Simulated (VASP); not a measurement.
# NaBeSi (P1) in VASP: single point with PBE

Aim: the single point of NaBeSi with PBE.

Everything below comes from runs of VASP 6.6.1. Logs are shortened: lines on timing, memory, paths and dates and some standing lists are left out, and cuts for length are marked.

## Step 1: The cell of the first run

The typed cell holds 6 atoms: a = 3.878 Å, b = 3.832 Å, c = 8.843 Å, α = 91.37°, β = 90.94°, γ = 119.81°.

## Step 2: Single point, PBE

Input file INCAR:

```
  PREC = Accurate
  ENCUT = 600
  EDIFF = 1E-6
  ISMEAR = -1
  SIGMA = 0.1
  LREAL = F
  LASPH = T
  NELM = 120
  ALGO = Normal
  ISIF = 2
  LWAVE = F
  LCHARG = T
  GGA = PE
  LELF = T
  LVHAR = T
  NBANDS = 22
  GGA_COMPAT = F
```

Input file KPOINTS:

```
Automatic mesh
0
Gamma
  5 5 2
  0 0.5 0
```

Input file POSCAR:

```
NaBeSi
1.0
    3.8779740000      0.0197970000     -0.0318300000
   -1.9218420000      3.3143340000     -0.0463910000
   -0.0715870000     -0.1618050000      8.8413770000
Si Be Na
2 2 2
Direct
    0.3005400000      0.7403590000      0.2561070000
    0.6025340000      0.3051060000      0.7244580000
    0.2761340000      0.6754240000      0.7117470000
    0.7303360000      0.4291540000      0.2518890000
    0.0084380000      0.0164200000      0.0196910000
    0.0130890000      0.0654330000      0.5272760000
```

Potentials or basis: VASP PAW PBE potentials, release 64 (Si, Be, Na_pv).

Command:

```bash
cat potpaw_PBE.64/Si/POTCAR potpaw_PBE.64/Be/POTCAR potpaw_PBE.64/Na_pv/POTCAR > POTCAR
mpirun -np 1 vasp_std > vasp.out
```

OUTCAR:

```text
PREC = Accurate
   ENCUT = 600
   EDIFF = 1E-6
   ISMEAR = -1
   LREAL = F
   LASPH = T
   NELM = 120
   ISIF = 2
   GGA = PE

 ion  position               nearest neighbor table
   1  0.301  0.740  0.256-   4 1.92   4 2.32   4 2.49   5 2.83
   2  0.603  0.305  0.724-   3 2.09   3 2.28   3 2.33   6 2.61   6 2.81
   3  0.276  0.675  0.712-   2 2.09   2 2.28   2 2.33   6 2.56
   4  0.730  0.429  0.252-   1 1.92   1 2.32   1 2.49
   5  0.008  0.016  0.020-   1 2.83
   6  0.013  0.065  0.527-   3 2.56   2 2.61   2 2.81

  LATTYP: Found a triclinic cell.
 ALAT       =     3.8663937269
 B/A-ratio  =     1.0030419637
 C/A-ratio  =     2.2871822809
 COS(alpha) =     0.0163940871
 COS(beta)  =     0.0401009175
 COS(gamma) =     0.5104763402

  Lattice vectors:

 A1 = (   1.9561320000,   3.3341310000,  -0.0782210000)
 A2 = (   3.8779740000,   0.0197970000,  -0.0318300000)
 A3 = (   0.0715870000,   0.1618050000,  -8.8413770000)

Analysis of symmetry for initial positions (statically):
=====================================================================
 Subroutine PRICEL returns:
 Original cell was already a primitive cell.

 Routine SETGRP: Setting up the symmetry group for a
 triclinic supercell.

 Subroutine GETGRP returns: Found  1 space group operations
 (whereof  1 operations were pure point group operations)
 out of a pool of  2 trial point group operations.

The static configuration has the point symmetry C_1 .

Analysis of symmetry for dynamics (positions and initial velocities):
=====================================================================
 Subroutine PRICEL returns:
 Original cell was already a primitive cell.

 Routine SETGRP: Setting up the symmetry group for a
 triclinic supercell.

 Subroutine GETGRP returns: Found  1 space group operations
 (whereof  1 operations were pure point group operations)
 out of a pool of  2 trial point group operations.

The dynamic configuration has the point symmetry C_1 .

 Subroutine INISYM returns: Found  1 space group operations
 (whereof  1 operations are pure point group operations),
 and found     1 'primitive' translations

----------------------------------------------------------------------------------------

                                     Primitive cell

  volume of cell :     113.9272

  direct lattice vectors                    reciprocal lattice vectors
     3.877974000  0.019797000 -0.031830000     0.257144571  0.149174607  0.004812079
    -1.921842000  3.314334000 -0.046391000    -0.001491149  0.300932005  0.005495248
    -0.071587000 -0.161805000  8.841377000     0.000917927  0.002116046  0.113150712

  length of vectors
     3.878155156  3.831506057  8.843147223     0.297320618  0.300985869  0.113174219

  position of ions in fractional coordinates (direct lattice)
     0.300540000  0.740359000  0.256107000
     0.602534000  0.305106000  0.724458000
     0.276134000  0.675424000  0.711747000
     0.730336000  0.429154000  0.251889000
     0.008438000  0.016420000  0.019691000
     0.013089000  0.065433000  0.527276000

  ion indices of the primitive-cell ions
   primitive index   ion index
                 1           1
                 2           2
                 3           3
                 4           4
                 5           5
                 6           6

----------------------------------------------------------------------------------------

 KPOINTS: Automatic mesh

Automatic generation of k-mesh.
 Grid dimensions read from file:
 generate k-points for:    5    5    2

 Generating k-lattice:

  Cartesian coordinates                     Fractional coordinates (reciprocal lattice)
     0.051428914  0.029834921  0.000962416     0.200000000  0.000000000  0.000000000
    -0.000298230  0.060186401  0.001099050     0.000000000  0.200000000  0.000000000
     0.000458963  0.001058023  0.056575356    -0.000000000  0.000000000  0.500000000

  Length of vectors
     0.059464124  0.060197174  0.056587109

  Shift w.r.t. Gamma in fractional coordinates (k-lattice)
     0.000000000  0.500000000  0.000000000

 Subroutine IBZKPT returns following result:
 ===========================================

 Found     26 irreducible k-points:

 Following reciprocal coordinates:
            Coordinates               Weight
  0.000000  0.100000  0.000000      2.000000
  0.200000  0.100000 -0.000000      2.000000
  0.400000  0.100000  0.000000      2.000000
 -0.400000  0.100000 -0.000000      2.000000
 -0.200000  0.100000  0.000000      2.000000
 -0.000000  0.300000 -0.000000      2.000000
[... 16 lines left out ...]
 -0.200000  0.300000  0.500000      2.000000
 -0.000000  0.500000  0.500000      1.000000
 [... further k-points ...]
   k-points           NKPTS =     26   k-points in BZ     NKDIM =     26   number of bands    NBANDS=     22
   number of dos      NEDOS =    301   number of ions     NIONS =      6
   total plane-waves  NPLWV =  73728
   dimension x,y,z NGX =    32 NGY =   32 NGZ =   72
   dimension x,y,z NGXF=    64 NGYF=   64 NGZF=  144
   ions per type =               2   2   2
   NGX,Y,Z   is equivalent  to a cutoff of  13.72, 13.88, 13.54 a.u.
   NGXF,Y,Z  is equivalent  to a cutoff of  27.44, 27.77, 27.07 a.u.
 SYSTEM =  unknown system
   PREC   = accura    normal or accurate (medium, high low for compatibility)
   ISTART =      0    job   : 0-new  1-cont  2-samecut
   ICHARG =      2    charge: 1-file 2-atom 10-const
   ISPIN  =      1    spin polarized calculation?
   LNONCOLLINEAR =      F non collinear calculations
   LSORBIT =      F    spin-orbit coupling
   LASPH  =      T    aspherical Exc in radial PAW
   ENCUT  =  600.0 eV  44.10 Ry    6.64 a.u.   7.75  7.65 17.66*2*pi/ulx,y,z
   NELM   =    120;   NELMIN=  2; NELMDL= -5     # of ELM steps
   EDIFF  = 0.1E-05   stopping-criterion for ELM
   LREAL  =      F    real-space projection
   EDIFFG = 0.1E-04   stopping-criterion for IOM
   NSW    =      0    number of steps for IOM
   IBRION =     -1    ionic relax: 0-MD 1-quasi-New 2-CG
   NFREE  =      0    steps in history (QN), initial steepest desc. (CG)
   ISIF   =      2    stress and relaxation
   ISYM   =      2    0-nonsym 1-usesym 2-fastsym
   POTIM  = 0.5000    time-step for ionic-motion
   TEBEG  =    0.0;   TEEND  =   0.0 temperature during run
   PSTRESS=    0.0 pullay stress
   NELECT =      26.0000    total number of electrons
   NUPDOWN=      -1.0000    fix difference up-down
   EMIN   =  10.00;   EMAX   =-10.00  energy-range for DOS
   EFERMI =   0.00;   METHOD = LEGACY
   ISMEAR =    -1;   SIGMA  =   0.10  broadening in eV -4-tet -1-fermi 0-gaus
   EFERMI_NEDOS =   21; number of points for ismear=-14 and -15
   IALGO  =     38    algorithm
   IMIX   =      4    mixing-type and parameters
     AMIX     =   0.40;   BMIX     =  1.00
     AMIX_MAG =   1.60;   BMIX_MAG =  1.00
  volume/ion in A,a.u.               =      18.99       128.14
  Fermi-wavevector in a.u.,A,eV,Ry     =   1.000438  1.890553 13.617742  1.000876
  Thomas-Fermi vector in A             =   2.132794
   LORBIT       =      0    0 simple, 1 ext, 2 COOP (PROOUT), +10 PAW based schemes
   GGA     = PE    functional components
   LHFCALC =     F    Hartree Fock is set to
   AEXX    =    0.0000 exact exchange contribution
   IVDW    =     0    specifies the selected vdW correction
   LEPSILON=     F    determine dielectric tensor
   LRPA    =     F    only Hartree local field effects (RPA)
 non-spin polarized calculation
  energy-cutoff  :      600.00
  volume of cell :      113.93
 maximum number of plane-waves:      3820
   NGX = 15   NGY = 15   NGZ = 35

 number of electron      26.0000003 magnetization

 Free energy of the ion-electron system (eV)
  ---------------------------------------------------
  ext. energy  EPLUGINS =         0.00000000
  ---------------------------------------------------
  free energy    TOTEN  =       -18.39565102 eV

  energy without entropy =      -18.28052174  energy(sigma->0) =      -18.33808638

 E-fermi :   2.5380     XC(G=0):  -8.5796

 val. band max:        2.5014767983   @ k =   0.2000   0.3000   0.5000
 cond. band min:       2.5629637949   @ k =   0.4000   0.3000   0.5000
 fundamental gap:      0.0614869966
 Fermi energy:         2.5379796956

 k-point     1 :       0.0000    0.1000    0.0000
  band No.  band energies     occupation
      1     -21.0620      2.00000
      2     -21.0611      2.00000
      3     -21.0454      2.00000
      4     -20.6433      2.00000
      5     -20.6207      2.00000
      6     -20.6103      2.00000
[... 14 lines left out ...]
     21       8.9002      0.00000
     22       9.1768      0.00000

 k-point     2 :       0.2000    0.1000   -0.0000
  band No.  band energies     occupation
      1     -21.0709      2.00000
      2     -21.0633      2.00000
      3     -21.0442      2.00000
      4     -20.6494      2.00000
      5     -20.6234      2.00000
      6     -20.6135      2.00000
[... 14 lines left out ...]
     21       9.1416      0.00000
     22       9.5368      0.00000

 k-point     3 :       0.4000    0.1000    0.0000
  band No.  band energies     occupation
      1     -21.0796      2.00000
      2     -21.0656      2.00000
      3     -21.0430      2.00000
      4     -20.6571      2.00000
      5     -20.6277      2.00000
      6     -20.6137      2.00000
[... 14 lines left out ...]
     21       8.8270      0.00000
     22      10.9561      0.00000
[... 476 lines left out ...]
 k-point    23 :      -0.2000    0.3000    0.5000
  band No.  band energies     occupation
      1     -21.0715      2.00000
      2     -21.0632      2.00000
      3     -21.0445      2.00000
      4     -20.6436      2.00000
      5     -20.6335      2.00000
      6     -20.6101      2.00000
[... 14 lines left out ...]
     21       9.0652      0.00000
     22       9.4885      0.00000

 k-point    24 :      -0.0000    0.5000    0.5000
  band No.  band energies     occupation
      1     -21.0814      2.00000
      2     -21.0655      2.00000
      3     -21.0428      2.00000
      4     -20.6543      2.00000
      5     -20.6327      2.00000
      6     -20.6122      2.00000
[... 14 lines left out ...]
     21      10.1110      0.00000
     22      10.3813      0.00000

 [... further k-points ...]

------------------------ aborting loop because EDIFF is reached ----------------------------------------

  FORCE on cell =-STRESS in cart. coord.  units (eV):
  Direction    XX          YY          ZZ          XY          YZ          ZX
  --------------------------------------------------------------------------------------
  -------------------------------------------------------------------------------------
  Total        3.3172366      3.3396694      1.5821596      3.1242574      0.9160938      1.0346381
  in kB       46.6508403     46.9663165     22.2501691     43.9369423     12.8831761     14.5502853
  external PRESSURE =      38.6224420 kB  Pullay stress =       0.0000000 kB

 VOLUME and BASIS-vectors are now :
 -----------------------------------------------------------------------------
  energy-cutoff  :      600.00
  volume of cell :      113.93
      direct lattice vectors                 reciprocal lattice vectors
     3.877974000  0.019797000 -0.031830000     0.257144571  0.149174607  0.004812079
    -1.921842000  3.314334000 -0.046391000    -0.001491149  0.300932005  0.005495248
    -0.071587000 -0.161805000  8.841377000     0.000917927  0.002116046  0.113150712

 POSITION                                       TOTAL-FORCE (eV/Angst)
 -----------------------------------------------------------------------------------
     -0.27570      2.41831      2.22043         3.169024      1.754878      0.224859
      1.69838      0.90593      6.37187         0.363914      1.575029      0.746963
     -0.27817      2.12888      6.25270         0.141522     -0.905215      0.763753
      1.98943      1.39606      2.18389        -2.910537     -1.970117      0.207190
     -0.00024      0.05140      0.17307        -0.259774      0.171131     -0.568028
     -0.11274      0.13181      4.65839        -0.504149     -0.625707     -1.374737
 -----------------------------------------------------------------------------------
    total drift:                               -0.000014      0.000347      0.000562

  FREE ENERGIE OF THE ION-ELECTRON SYSTEM (eV)
  ---------------------------------------------------
  free  energy   TOTEN  =       -18.3956510179 eV

  energy  without entropy=      -18.2805217388  energy(sigma->0) =      -18.33808638
```

It took 69 s on 1 thread of Intel Xeon (Emerald Rapids), shared host; peak memory 0.28 GiB.

Results:

| Item | Value |
| --- | --- |
| Free energy | -18.3957 eV |
| Pressure | 3.9 GPa |
| Largest force | 3.629 eV/Å |
| Band gap on the k mesh | zero (bands 13 and 14 overlap by 1.77 eV) |

Forces on the atoms (eV/Å):
```
Si   3.169  1.755  0.225
Si   0.364  1.575  0.747
Be   0.142 -0.905  0.764
Be  -2.911 -1.970  0.207
Na  -0.260  0.171 -0.568
Na  -0.504 -0.626 -1.375
```

Stress tensor (GPa, compression positive):
```
4.67 4.39 1.46
4.39 4.70 1.29
1.46 1.29 2.23
```

Caveat: the k points lie up to 0.38 Å⁻¹ apart, too coarse for converged energies and pressures of a metal; forces of over 1 eV/Å act on the atoms, so gaps and moduli don't describe the material at rest.

The gap in the log of VASP goes by the Fermi energy; the results here count the filled bands.